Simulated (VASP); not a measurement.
# Hf in VASP: a series of runs

The runs below take Hf through electric field gradients, with PBE.

Everything below comes from runs of VASP 6.6.1. Logs are shortened: lines on timing, memory, paths and dates and some standing lists are left out, and cuts for length are marked.

## 1. The cell of the first run

Symmetry: I4/mmm, No. 139, tetragonal system. Conventional cell: a = 3.155 Å, b = 3.155 Å, c = 4.530 Å, α = 90.00°, β = 90.00°, γ = 90.00°. Hf (site symmetry 4/mmm) has 12 Hf at 3.16 to 3.18 Å within 4.2 Å.

## 2. Electric field gradients, PBE (z stretched by +1 % at fixed volume)

INCAR reads:

```
PREC = Accurate
ENCUT = 400
EDIFF = 1E-8
ISMEAR = -1
SIGMA = 0.05
LREAL = F
LASPH = T
NELM = 120
ALGO = Normal
ISIF = 2
LWAVE = F
LCHARG = F
GGA = PE
LEFG = T
NBANDS = 11
GGA_COMPAT = F
```

KPOINTS reads:

```
regular mesh
0
Gamma
  13 13 13
```

POSCAR reads:

```
Hf
1.0
    0.0000000000      2.2312730889      2.2648257190
    2.2312730889      0.0000000000      2.2648257190
    2.2312730889      2.2312730889      0.0000000000
Hf
1
Direct
    0.0000000000      0.0000000000      0.0000000000
```

Potentials or basis: VASP PAW PBE potentials, release 64 (Hf_pv).

On the command line:

```
$ cat potpaw_PBE.64/Hf_pv/POTCAR > POTCAR
$ mpirun -np 1 vasp_std > vasp.out
```

OUTCAR:

```text
PREC = Accurate
   ENCUT = 400
   EDIFF = 1E-8
   ISMEAR = -1
   LREAL = F
   LASPH = T
   NELM = 120
   ISIF = 2
   GGA = PE

 ion  position               nearest neighbor table
   1  0.000  0.000  0.000-

  LATTYP: Found a body centered tetragonal cell.
 ALAT       =     3.1554966637
 C/A-ratio  =     1.4354797107

  Lattice vectors:

 A1 = (  -2.2312730889,   0.0000000000,   2.2648257190)
 A2 = (   2.2312730889,   0.0000000000,   2.2648257190)
 A3 = (   0.0000000000,   2.2312730889,  -2.2648257190)

Analysis of symmetry for initial positions (statically):
=====================================================================
 Subroutine PRICEL returns:
 Original cell was already a primitive cell.

 Routine SETGRP: Setting up the symmetry group for a
 body centered tetragonal supercell.

 Subroutine GETGRP returns: Found 16 space group operations
 (whereof 16 operations were pure point group operations)
 out of a pool of 16 trial point group operations.

The static configuration has the point symmetry D_4h.

Analysis of symmetry for dynamics (positions and initial velocities):
=====================================================================
 Subroutine PRICEL returns:
 Original cell was already a primitive cell.

 Routine SETGRP: Setting up the symmetry group for a
 body centered tetragonal supercell.

 Subroutine GETGRP returns: Found 16 space group operations
 (whereof 16 operations were pure point group operations)
 out of a pool of 16 trial point group operations.

The dynamic configuration has the point symmetry D_4h.

 Subroutine INISYM returns: Found 16 space group operations
 (whereof 16 operations are pure point group operations),
 and found     1 'primitive' translations

----------------------------------------------------------------------------------------

                                     Primitive cell

  volume of cell :      22.5512

  direct lattice vectors                    reciprocal lattice vectors
     0.000000000  2.231273089  2.264825719    -0.224087317  0.224087317  0.220767539
     2.231273089  0.000000000  2.264825719     0.224087317 -0.224087317  0.220767539
     2.231273089  2.231273089  0.000000000     0.224087317  0.224087317 -0.220767539

  length of vectors
     3.179310481  3.179310481  3.155496664     0.386223455  0.386223455  0.386223455

  position of ions in fractional coordinates (direct lattice)
     0.000000000  0.000000000  0.000000000

  ion indices of the primitive-cell ions
   primitive index   ion index
                 1           1

----------------------------------------------------------------------------------------

 KPOINTS: regular mesh

Automatic generation of k-mesh.
 Grid dimensions read from file:
 generate k-points for:   13   13   13

 Generating k-lattice:

  Cartesian coordinates                     Fractional coordinates (reciprocal lattice)
    -0.017237486  0.017237486  0.016982118     0.076923077  0.000000000  0.000000000
     0.017237486 -0.017237486  0.016982118     0.000000000  0.076923077  0.000000000
     0.017237486  0.017237486 -0.016982118     0.000000000  0.000000000  0.076923077

  Length of vectors
     0.029709497  0.029709497  0.029709497

  Shift w.r.t. Gamma in fractional coordinates (k-lattice)
     0.000000000  0.000000000  0.000000000

 Subroutine IBZKPT returns following result:
 ===========================================

 Found    196 irreducible k-points:

 Following reciprocal coordinates:
            Coordinates               Weight
  0.000000  0.000000  0.000000      1.000000
  0.076923 -0.000000  0.000000      8.000000
  0.153846  0.000000  0.000000      8.000000
  0.230769 -0.000000  0.000000      8.000000
  0.307692  0.000000  0.000000      8.000000
  0.384615  0.000000  0.000000      8.000000
[... 16 lines left out ...]
  0.384615  0.153846  0.000000      8.000000
  0.461538  0.153846  0.000000      8.000000
 [... further k-points ...]
   k-points           NKPTS =    196   k-points in BZ     NKDIM =    196   number of bands    NBANDS=     11
   number of dos      NEDOS =    301   number of ions     NIONS =      1
   total plane-waves  NPLWV =  13824
   dimension x,y,z NGX =    24 NGY =   24 NGZ =   24
   dimension x,y,z NGXF=    48 NGYF=   48 NGZF=   48
   ions per type =               1
   NGX,Y,Z   is equivalent  to a cutoff of  12.55, 12.55, 12.64 a.u.
   NGXF,Y,Z  is equivalent  to a cutoff of  25.10, 25.10, 25.29 a.u.
 SYSTEM =  unknown system
   PREC   = accura    normal or accurate (medium, high low for compatibility)
   ISTART =      0    job   : 0-new  1-cont  2-samecut
   ICHARG =      2    charge: 1-file 2-atom 10-const
   ISPIN  =      1    spin polarized calculation?
   LNONCOLLINEAR =      F non collinear calculations
   LSORBIT =      F    spin-orbit coupling
   LASPH  =      T    aspherical Exc in radial PAW
   ENCUT  =  400.0 eV  29.40 Ry    5.42 a.u.   5.18  5.18  5.15*2*pi/ulx,y,z
   NELM   =    120;   NELMIN=  2; NELMDL= -5     # of ELM steps
   EDIFF  = 0.1E-07   stopping-criterion for ELM
   LREAL  =      F    real-space projection
   EDIFFG = 0.1E-06   stopping-criterion for IOM
   NSW    =      0    number of steps for IOM
   IBRION =     -1    ionic relax: 0-MD 1-quasi-New 2-CG
   NFREE  =      0    steps in history (QN), initial steepest desc. (CG)
   ISIF   =      2    stress and relaxation
   ISYM   =      2    0-nonsym 1-usesym 2-fastsym
   POTIM  = 0.5000    time-step for ionic-motion
   TEBEG  =    0.0;   TEEND  =   0.0 temperature during run
   PSTRESS=    0.0 pullay stress
   NELECT =      10.0000    total number of electrons
   NUPDOWN=      -1.0000    fix difference up-down
   EMIN   =  10.00;   EMAX   =-10.00  energy-range for DOS
   EFERMI =   0.00;   METHOD = LEGACY
   ISMEAR =    -1;   SIGMA  =   0.05  broadening in eV -4-tet -1-fermi 0-gaus
   EFERMI_NEDOS =   21; number of points for ismear=-14 and -15
   IALGO  =     38    algorithm
   IMIX   =      4    mixing-type and parameters
     AMIX     =   0.40;   BMIX     =  1.00
     AMIX_MAG =   1.60;   BMIX_MAG =  1.00
  volume/ion in A,a.u.               =      22.55       152.18
  Fermi-wavevector in a.u.,A,eV,Ry     =   1.248393  2.359121 21.204486  1.558486
  Thomas-Fermi vector in A             =   2.382482
   LORBIT       =      0    0 simple, 1 ext, 2 COOP (PROOUT), +10 PAW based schemes
   GGA     = PE    functional components
   LHFCALC =     F    Hartree Fock is set to
   AEXX    =    0.0000 exact exchange contribution
   IVDW    =     0    specifies the selected vdW correction
   LEPSILON=     F    determine dielectric tensor
   LRPA    =     F    only Hartree local field effects (RPA)
 non-spin polarized calculation
  energy-cutoff  :      400.00
  volume of cell :       22.55
 maximum number of plane-waves:       424
 NGX is ok and might be reduce to    24
   NGX = 11   NGY = 11   NGZ = 11

 number of electron      10.0000000 magnetization

 number of electron       9.9999999 magnetization

 Free energy of the ion-electron system (eV)
  ---------------------------------------------------
  ext. energy  EPLUGINS =         0.00000000
  ---------------------------------------------------
  free energy    TOTEN  =        -9.85797778 eV

  energy without entropy =       -9.84593133  energy(sigma->0) =       -9.85195455

 E-fermi :   4.6786     XC(G=0): -11.2493

 val. band max:        4.6774411947   @ k =  -0.3077   0.3077   0.1538
 cond. band min:       4.6809687963   @ k =  -0.3846   0.1538   0.3846
 fundamental gap:      0.0035276016
 Fermi energy:         4.6785548188

 k-point     1 :       0.0000    0.0000    0.0000
  band No.  band energies     occupation
      1     -25.3573      2.00000
      2     -25.3560      2.00000
      3     -25.3560      2.00000
      4      -2.4974      2.00000
      5       5.9742      0.00000
      6       6.1446      0.00000
      7       6.1446      0.00000
      8       8.7204      0.00000
      9       8.9706      0.00000
     10      15.9774      0.00000
     11      17.7282      0.00000

 k-point     2 :       0.0769   -0.0000    0.0000
  band No.  band energies     occupation
      1     -25.4045      2.00000
      2     -25.3634      2.00000
      3     -25.3616      2.00000
      4      -2.2929      2.00000
      5       5.8610      0.00000
      6       6.1463      0.00000
      7       6.2427      0.00000
      8       8.6230      0.00000
      9       8.8581      0.00000
     10      16.4311      0.00000
     11      17.7274      0.00000
[... 295 lines left out ...]
 k-point    24 :       0.4615    0.1538    0.0000
  band No.  band energies     occupation
      1     -26.0425      2.00000
      2     -25.5560      2.00000
      3     -25.4936      2.00000
      4       1.5273      2.00000
      5       4.2237      1.99978
      6       5.2815      0.00001
      7       6.7472      0.00000
      8      10.6498      0.00000
      9      10.9849      0.00000
     10      14.1059      0.00000
     11      17.4931      0.00000

 [... further k-points ...]
[... 5 lines left out ...]
  --------------------------------------------------------------------------------------
  -------------------------------------------------------------------------------------
  Total       -0.0305753     -0.0305753     -0.1474270      0.0000000      0.0000000      0.0000000
  in kB       -2.1722557     -2.1722557    -10.4741135      0.0000000      0.0000000      0.0000000
  external PRESSURE =      -4.9395416 kB  Pullay stress =       0.0000000 kB

 VOLUME and BASIS-vectors are now :
 -----------------------------------------------------------------------------
  energy-cutoff  :      400.00
  volume of cell :       22.55
      direct lattice vectors                 reciprocal lattice vectors
     0.000000000  2.231273089  2.264825719    -0.224087317  0.224087317  0.220767539
     2.231273089  0.000000000  2.264825719     0.224087317 -0.224087317  0.220767539
     2.231273089  2.231273089  0.000000000     0.224087317  0.224087317 -0.220767539

 POSITION                                       TOTAL-FORCE (eV/Angst)
 -----------------------------------------------------------------------------------
      0.00000      0.00000      0.00000        -0.000000     -0.000000      0.000000
 -----------------------------------------------------------------------------------
    total drift:                                0.000000     -0.000000     -0.000000

  FREE ENERGIE OF THE ION-ELECTRON SYSTEM (eV)
  ---------------------------------------------------
  free  energy   TOTEN  =        -9.8579777837 eV

  energy  without entropy=       -9.8459313261  energy(sigma->0) =       -9.85195455

 Electric field gradients (V/A^2)
---------------------------------------------------------------------
 ion       V_xx      V_yy      V_zz      V_xy      V_xz      V_yz
---------------------------------------------------------------------
   1       4.320     4.320    -8.640    -0.001    -0.000    -0.000
---------------------------------------------------------------------

 Electric field gradients after diagonalization (V/A^2)
 (convention: |V_zz| > |V_xx| > |V_yy|)
----------------------------------------------------------------------
 ion       V_xx      V_yy      V_zz     asymmetry (V_yy - V_xx)/ V_zz
----------------------------------------------------------------------
   1       4.321     4.320    -8.640       0.000
----------------------------------------------------------------------

           NMR quadrupolar parameters

 Cq : quadrupolar parameter    Cq=e*Q*V_zz/h
 eta: asymmetry parameters     (V_yy - V_xx)/ V_zz
 Q  : nuclear electric quadrupole moment in mb (millibarn)
----------------------------------------------------------------------
 ion       Cq(MHz)       eta       Q (mb)
----------------------------------------------------------------------
   1      -0.021       0.000       1.000
----------------------------------------------------------------------
```

Wall time 41 s (1 thread of Intel Xeon 8259CL, shared host); peak memory 0.16 GiB.

Results:

```yaml
Free_energy: -9.8580 eV
Pressure: -0.5 GPa
Band_gap_on_the_k_mesh: zero (band 5 reaches 5.97 eV, above the bottom of band 6 at 4.08 eV)
```

Levels at points of the mesh, in eV from the Fermi level:
| k point | band 2 | band 3 | band 4 | band 5 | band 6 | band 7 | band 8 | band 9 |
| --- | --- | --- | --- | --- | --- | --- | --- | --- |
| (0.00, 0.00, 0.00) | -30.03 | -30.03 | -7.18 | 1.30 | 1.47 | 1.47 | 4.04 | 4.29 |

Electric field gradients, principal values (V/Å²):
| atom | least | middle | greatest (by size) |
| --- | --- | --- | --- |
| 1 Hf | 4.320 | 4.321 | -8.640 |

Caveat: without QUAD_EFG the Cq values of the log hold for a quadrupole moment of 1 mb, not for the nuclei; spin-orbit coupling is left out, which moves the levels of the heavy elements.

(Continued in part 2 of 2.)
